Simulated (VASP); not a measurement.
Set up this calculation in VASP 6.6.1, as the native input.

```yaml
Task: single point
Functional: PBE
Potentials_or_basis: VASP PAW PBE potentials, release 64 (F, Mn_pv)
Cutoff: 520 eV
k_mesh: 5 × 5 × 7
Occupations: fermi-dirac, width 0.05 eV
Spin: collinear spin, antiferromagnetic start
Starting_moments: "[0.0, 0.0, 0.0, 0.0, 4.5, -4.5] μB"
Dipole_correction: no
Further_INCAR_settings: ALGO = Normal; EDIFF = 1e-07; NBANDS = 40
```

The structure of MnF2 lies in POSCAR:

```
MnF2
1.0
    4.8509000000      0.0000000000      0.0000000000
    0.0000000000      4.8509000000      0.0000000000
    0.0000000000      0.0000000000      3.3043000000
F Mn
4 2
Direct
    0.3046000000      0.3046000000      0.0000000000
    0.1954000000      0.8046000000      0.5000000000
    0.6954000000      0.6954000000      0.0000000000
    0.8046000000      0.1954000000      0.5000000000
    0.0000000000      0.0000000000      0.0000000000
    0.5000000000      0.5000000000      0.5000000000
```

One way to write it, as run:

INCAR

```
ALGO = Normal
EDIFF = 1E-7
ENCUT = 520
GGA = PE
ISIF = 2
ISMEAR = -1
ISPIN = 2
LASPH = T
LCHARG = F
LMAXMIX = 4
LORBIT = 11
LREAL = F
LWAVE = F
MAGMOM = 0 0 0 0 4.5 -4.5
NBANDS = 40
NELM = 150
PREC = Accurate
SIGMA = 0.05
```

KPOINTS

```
k-points
0
Gamma
  5 5 7
```

Potentials or basis: VASP PAW PBE potentials, release 64 (F, Mn_pv).

The run is started by

```console
$ cat potpaw_PBE.64/F/POTCAR potpaw_PBE.64/Mn_pv/POTCAR > POTCAR
$ mpirun -np 1 vasp_std > vasp.out
```

It gave:

* Pressure: 3.7 GPa
* Largest force: 0.081 eV/Å
* Band gap on the k mesh: 2.20 eV (least direct gap 2.26 eV)
* Net moment: 0.00 μB per cell
* Site moments: F -0.03, +0.03 (each value once); Mn +4.53, -4.53 μB
* Valence electrons inside the program's atomic spheres: F 6.10; Mn 11.28

Caveat: the cell stands under pressure.

It took 80 s on 1 thread of Intel Xeon 8481C, with other jobs on the host, peak memory 0.27 GiB.
